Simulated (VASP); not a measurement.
# Ag16B (a cell with a defect) in VASP: single point with PBE

Aim: the single point of Ag16B (a cell with a defect) with PBE.

All numbers are computed with VASP 6.6.1; they aren't measurements. Logs are shortened: lines on timing, memory, paths and dates and some standing lists are left out, and cuts for length are marked.

## 1. The cell of the first run

The cell holds a defect, 17 atoms: a = 7.311 Å, b = 7.311 Å, c = 7.311 Å, α = 109.47°, β = 109.47°, γ = 109.47°.

## 2. Single point, PBE

Input file INCAR:

```
SYSTEM = Ag16B
ALGO = Normal
EDIFF = 1E-6
ENCUT = 420
GGA = PE
GGA_COMPAT = .FALSE.
ISIF = 2
ISMEAR = -1
LASPH = .TRUE.
LCHARG = .FALSE.
LREAL = .FALSE.
LWAVE = .FALSE.
NBANDS = 104
NELM = 120
PREC = Accurate
SIGMA = 1.0
```

Input file KPOINTS:

```
k-points
0
G
  3 3 3
  0 0 0
```

Input file POSCAR:

```
Ag16B
1.0
   -4.2207197300      4.2207197300      4.2207197300
    4.2207197300     -4.2207197300      4.2207197300
    4.2207197300      4.2207197300     -4.2207197300
Ag B
16 1
Direct
   -0.0109102245     -0.0141102712     -0.0144277526
    0.0110025074      0.2452714386      0.7493815516
   -0.0083704918      0.4957775294      0.4954784098
    0.0110305832      0.7496595847      0.2448139337
    0.2482204617      0.0080302655      0.7492393957
    0.2555174399      0.2515677581      0.4957956543
    0.2555266800      0.4961138464      0.2512647292
    0.2481425129      0.7495252474      0.0076730989
    0.5005906895     -0.0121180754      0.4966380461
    0.4992759849      0.2499496691      0.2496570650
    0.5006063267      0.4969756663     -0.0123597404
    0.4662428746      0.7644099126      0.7641463320
    0.7536369869      0.0072475791      0.2453914418
    0.7536437393      0.2457570193      0.0069145790
    0.7665331287      0.4640760641      0.7613830592
    0.7667047819      0.7617854787      0.4636901110
    0.6038801823      0.6033832291      0.6033853615
```

Potentials or basis: VASP PAW PBE potentials, release 64 (Ag, B).

Launch:

```sh
$ cat potpaw_PBE.64/Ag/POTCAR potpaw_PBE.64/B/POTCAR > POTCAR
$ mpirun -np 1 vasp_std > vasp.out
```

OUTCAR:

```text
SYSTEM = Ag16B
   EDIFF = 1E-6
   ENCUT = 420
   GGA = PE
   ISIF = 2
   ISMEAR = -1
   LASPH = .TRUE.
   LREAL = .FALSE.
   NELM = 120
   PREC = Accurate

 ion  position               nearest neighbor table
   1  0.989  0.986  0.986-  17 2.80  13 2.96  14 2.96   8 2.96   4 2.96   5 2.96   2 2.96  10 3.05
                             6 3.05   7 3.05  15 3.13  16 3.13  12 3.14
   2  0.011  0.245  0.749-  15 2.77   5 2.83  16 2.90  11 2.92   1 2.96   6 2.97   7 3.00  13 3.01
                             8 3.01   3 3.01   9 3.05  14 3.07
   3  0.992  0.496  0.495-  12 2.85  13 2.92  14 2.92  10 2.94  16 2.95  15 2.95   2 3.01   4 3.01
                             6 3.03   7 3.03   8 3.06   5 3.06
   4  0.011  0.750  0.245-  16 2.77   8 2.83  15 2.90   9 2.92   1 2.96   7 2.97   6 3.00  14 3.01
                             5 3.01   3 3.01  11 3.05  13 3.07
   5  0.248  0.008  0.749-  12 2.76   2 2.83  16 2.89  11 2.92   1 2.96   6 2.97  10 2.99   4 3.01
                             9 3.02  14 3.02   3 3.06   8 3.09
   6  0.256  0.252  0.496-  17 2.58   7 2.92  10 2.92  11 2.94   5 2.97   2 2.97  13 3.00   4 3.00
                             3 3.03   9 3.04   1 3.05  15 3.07  12 3.08
   7  0.256  0.496  0.251-  17 2.58   6 2.92  10 2.92   9 2.94   8 2.97   4 2.97   2 3.00  14 3.00
                             3 3.03  11 3.04   1 3.05  16 3.07  12 3.08
   8  0.248  0.750  0.008-  12 2.76   4 2.83  15 2.89   9 2.92   1 2.96   7 2.97  10 2.99   2 3.01
                            11 3.02  13 3.02   3 3.06   5 3.09
   9  0.501  0.988  0.497-  15 2.85   8 2.92   4 2.92   7 2.94  12 2.96  16 2.96  13 3.01   5 3.02
                             6 3.04  10 3.04  14 3.05   2 3.05
  10  0.499  0.250  0.250-  17 2.62   6 2.92   7 2.92   3 2.94  13 2.97  14 2.97   5 2.99   8 2.99
                            11 3.04   9 3.04   1 3.05  15 3.07  16 3.07
  11  0.501  0.497  0.988-  16 2.85   5 2.92   2 2.92   6 2.94  12 2.96  15 2.96  14 3.01   8 3.02
                             7 3.04  10 3.04  13 3.05   4 3.05
  12  0.466  0.764  0.764-  17 2.11   8 2.76   5 2.76   3 2.85  13 2.89  14 2.89  11 2.96   9 2.96
                             6 3.08   7 3.08   1 3.14  15 3.59  16 3.59
  13  0.754  0.007  0.245-  16 2.77  14 2.85  12 2.89   3 2.92   1 2.96  10 2.97   6 3.00   2 3.01
                             9 3.01   8 3.02  11 3.05   4 3.07
  14  0.754  0.246  0.007-  15 2.77  13 2.85  12 2.89   3 2.92   1 2.96  10 2.97   7 3.00   4 3.01
                            11 3.01   5 3.02   9 3.05   2 3.07
  15  0.767  0.464  0.761-  17 2.11   2 2.77  14 2.77   9 2.85   8 2.89   4 2.90   3 2.95  11 2.96
                             6 3.07  10 3.07   1 3.13  16 3.55  12 3.59
  16  0.767  0.762  0.464-  17 2.12   4 2.77  13 2.77  11 2.85   5 2.89   2 2.90   3 2.95   9 2.96
                             7 3.07  10 3.07   1 3.13  15 3.55  12 3.59
  17  0.604  0.603  0.603-  12 2.11  15 2.11  16 2.12   6 2.58   7 2.58  10 2.62   1 2.80

  LATTYP: Found a body centered cubic cell.
 ALAT       =     8.4414394600

  Lattice vectors:

 A1 = (  -4.2207197300,   4.2207197300,   4.2207197300)
 A2 = (   4.2207197300,  -4.2207197300,   4.2207197300)
 A3 = (   4.2207197300,   4.2207197300,  -4.2207197300)

Analysis of symmetry for initial positions (statically):
=====================================================================
 Subroutine PRICEL returns:
 Original cell was already a primitive cell.

 Routine SETGRP: Setting up the symmetry group for a
 body centered cubic supercell.

 Subroutine GETGRP returns: Found  1 space group operations
 (whereof  1 operations were pure point group operations)
 out of a pool of 48 trial point group operations.

The static configuration has the point symmetry C_1 .

Analysis of symmetry for dynamics (positions and initial velocities):
=====================================================================
 Subroutine PRICEL returns:
 Original cell was already a primitive cell.

 Routine SETGRP: Setting up the symmetry group for a
 body centered cubic supercell.

 Subroutine GETGRP returns: Found  1 space group operations
 (whereof  1 operations were pure point group operations)
 out of a pool of 48 trial point group operations.

The dynamic configuration has the point symmetry C_1 .

 Subroutine INISYM returns: Found  1 space group operations
 (whereof  1 operations are pure point group operations),
 and found     1 'primitive' translations

----------------------------------------------------------------------------------------

                                     Primitive cell

  volume of cell :     300.7596

  direct lattice vectors                    reciprocal lattice vectors
    -4.220719730  4.220719730  4.220719730     0.000000000  0.118463208  0.118463208
     4.220719730 -4.220719730  4.220719730     0.118463208  0.000000000  0.118463208
     4.220719730  4.220719730 -4.220719730     0.118463208  0.118463208  0.000000000

  length of vectors
[... 63 lines left out ...]
 ===========================================

 Found     14 irreducible k-points:

 Following reciprocal coordinates:
            Coordinates               Weight
  0.000000  0.000000  0.000000      1.000000
  0.333333  0.000000  0.000000      2.000000
  0.000000  0.333333  0.000000      2.000000
  0.000000  0.000000  0.333333      2.000000
  0.333333  0.000000 -0.333333      2.000000
  0.333333 -0.333333  0.000000      2.000000
  0.000000  0.333333 -0.333333      2.000000
  0.333333  0.333333  0.000000      2.000000
  0.000000  0.333333  0.333333      2.000000
  0.333333  0.000000  0.333333      2.000000
 -0.333333 -0.333333 -0.333333      2.000000
 -0.333333  0.333333  0.333333      2.000000
  0.333333 -0.333333  0.333333      2.000000
  0.333333  0.333333 -0.333333      2.000000
   k-points           NKPTS =     14   k-points in BZ     NKDIM =     14   number of bands    NBANDS=    104
   number of dos      NEDOS =    301   number of ions     NIONS =     17
   total plane-waves  NPLWV = 125000
   dimension x,y,z NGX =    50 NGY =   50 NGZ =   50
   dimension x,y,z NGXF=   100 NGYF=  100 NGZF=  100
   ions per type =              16   1
   NGX,Y,Z   is equivalent  to a cutoff of  11.37, 11.37, 11.37 a.u.
   NGXF,Y,Z  is equivalent  to a cutoff of  22.74, 22.74, 22.74 a.u.
 SYSTEM =  Ag16B
   PREC   = accura    normal or accurate (medium, high low for compatibility)
   ISTART =      0    job   : 0-new  1-cont  2-samecut
   ICHARG =      2    charge: 1-file 2-atom 10-const
   ISPIN  =      1    spin polarized calculation?
   LNONCOLLINEAR =      F non collinear calculations
   LSORBIT =      F    spin-orbit coupling
   LASPH  =      T    aspherical Exc in radial PAW
   ENCUT  =  420.0 eV  30.87 Ry    5.56 a.u.  12.22 12.22 12.22*2*pi/ulx,y,z
   NELM   =    120;   NELMIN=  2; NELMDL= -5     # of ELM steps
   EDIFF  = 0.1E-05   stopping-criterion for ELM
   LREAL  =      F    real-space projection
   EDIFFG = 0.1E-04   stopping-criterion for IOM
   NSW    =      0    number of steps for IOM
   IBRION =     -1    ionic relax: 0-MD 1-quasi-New 2-CG
   NFREE  =      0    steps in history (QN), initial steepest desc. (CG)
   ISIF   =      2    stress and relaxation
   ISYM   =      2    0-nonsym 1-usesym 2-fastsym
   POTIM  = 0.5000    time-step for ionic-motion
   TEBEG  =    0.0;   TEEND  =   0.0 temperature during run
   PSTRESS=    0.0 pullay stress
   NELECT =     179.0000    total number of electrons
   NUPDOWN=      -1.0000    fix difference up-down
   EMIN   =  10.00;   EMAX   =-10.00  energy-range for DOS
   EFERMI =   0.00;   METHOD = LEGACY
   ISMEAR =    -1;   SIGMA  =   1.00  broadening in eV -4-tet -1-fermi 0-gaus
   EFERMI_NEDOS =   21; number of points for ismear=-14 and -15
   IALGO  =     38    algorithm
   IMIX   =      4    mixing-type and parameters
     AMIX     =   0.40;   BMIX     =  1.00
     AMIX_MAG =   1.60;   BMIX_MAG =  1.00
  volume/ion in A,a.u.               =      17.69       119.39
  Fermi-wavevector in a.u.,A,eV,Ry     =   1.377059  2.602265 25.800626  1.896292
  Thomas-Fermi vector in A             =   2.502247
   LORBIT       =      0    0 simple, 1 ext, 2 COOP (PROOUT), +10 PAW based schemes
   GGA     = PE    functional components
   LHFCALC =     F    Hartree Fock is set to
   AEXX    =    0.0000 exact exchange contribution
   IVDW    =     0    specifies the selected vdW correction
   LEPSILON=     F    determine dielectric tensor
   LRPA    =     F    only Hartree local field effects (RPA)
 non-spin polarized calculation
  energy-cutoff  :      420.00
  volume of cell :      300.76
 maximum number of plane-waves:      5910
 NGX is ok and might be reduce to    50

 number of electron     179.0000001 magnetization

 Free energy of the ion-electron system (eV)
  ---------------------------------------------------
  ext. energy  EPLUGINS =         0.00000000
  ---------------------------------------------------
  free energy    TOTEN  =       -57.06746941 eV

  energy without entropy =      -33.73875537  energy(sigma->0) =      -45.40311239

 E-fermi :   7.8098     XC(G=0): -11.8157

 val. band max:        7.7842116567   @ k =   0.3333  -0.3333   0.0000
 cond. band min:       8.0078604092   @ k =   0.0000   0.3333  -0.3333
 fundamental gap:      0.2236487525
 Fermi energy:         7.8097697982

 k-point     1 :       0.0000    0.0000    0.0000
  band No.  band energies     occupation
      1      -1.1569      1.99974
      2       0.6891      1.99838
      3       1.1624      1.99741
      4       1.2524      1.99716
      5       1.2656      1.99713
      6       1.3838      1.99677
[... 1445 lines left out ...]
    100      11.2302      0.06332
    101      12.0099      0.02954
 [bands above 101 left out]

------------------------ aborting loop because EDIFF is reached ----------------------------------------

  FORCE on cell =-STRESS in cart. coord.  units (eV):
  Direction    XX          YY          ZZ          XY          YZ          ZX
  --------------------------------------------------------------------------------------
  -------------------------------------------------------------------------------------
  Total        6.0335676      5.9024706      5.8461344     -2.1884735     -1.9975198     -2.1637391
  in kB       32.1414325     31.4430655     31.1429569    -11.6582223    -10.6409926    -11.5264598
  external PRESSURE =      31.5758183 kB  Pullay stress =       0.0000000 kB

 VOLUME and BASIS-vectors are now :
 -----------------------------------------------------------------------------
  energy-cutoff  :      420.00
  volume of cell :      300.76
      direct lattice vectors                 reciprocal lattice vectors
    -4.220719730  4.220719730  4.220719730     0.000000000  0.118463208  0.118463208
     4.220719730 -4.220719730  4.220719730     0.118463208  0.000000000  0.118463208
     4.220719730  4.220719730 -4.220719730     0.118463208  0.118463208  0.000000000

 POSITION                                       TOTAL-FORCE (eV/Angst)
 -----------------------------------------------------------------------------------
      4.14632      4.17333      4.17601        -0.115088     -0.119022     -0.117373
      4.15171      2.17415     -2.08127         0.035491      0.035041      0.034920
     -0.00158      4.18413      4.18665         0.036855      0.036811      0.038209
      4.15084     -2.08425      2.17737         0.038646      0.036792      0.032731
      2.14855      4.17610     -2.08077         0.036962      0.029594      0.038267
      2.07594      2.10929      0.04765         0.005242      0.005082      0.036034
[... 9 lines left out ...]
      1.93634      1.97787      4.49422         0.062613      0.056902      0.100551
      2.54462      2.54882      2.54880        -0.527610     -0.495231     -0.457092
 -----------------------------------------------------------------------------------
    total drift:                               -0.000873     -0.000469     -0.000353

  FREE ENERGIE OF THE ION-ELECTRON SYSTEM (eV)
  ---------------------------------------------------
  free  energy   TOTEN  =       -57.0674694068 eV

  energy  without entropy=      -33.7387553668  energy(sigma->0) =      -45.40311239
```

Wall time 14 min (1 thread of Intel Xeon 8259CL, shared host); peak memory 0.47 GiB.

Results:

```
Free energy            : -57.0675 eV
Pressure               : 3.2 GPa
Largest force          : 0.856 eV/Å
Band gap on the k mesh : zero (an odd number of electrons rules out a gap without spin polarisation)
```

Forces on the atoms (eV/Å):
```
Ag  -0.115 -0.119 -0.117
Ag   0.035  0.035  0.035
Ag   0.037  0.037  0.038
Ag   0.039  0.037  0.033
Ag   0.037  0.030  0.038
Ag   0.005  0.005  0.036
Ag   0.005  0.038  0.005
Ag   0.036  0.039  0.031
Ag   0.041  0.031  0.040
Ag   0.049  0.006  0.007
Ag   0.041  0.039  0.030
Ag   0.129  0.058  0.061
Ag   0.038  0.034  0.038
Ag   0.037  0.038  0.034
Ag   0.051  0.132  0.048
Ag   0.063  0.057  0.101
B   -0.528 -0.495 -0.457
```

Stress tensor (GPa, compression positive):
```
 3.21 -1.17 -1.15
-1.17  3.14 -1.06
-1.15 -1.06  3.11
```

Caveat: so wide a smearing shifts energies and pressures.

The gap in the log of VASP goes by the Fermi energy; the results here count the filled bands.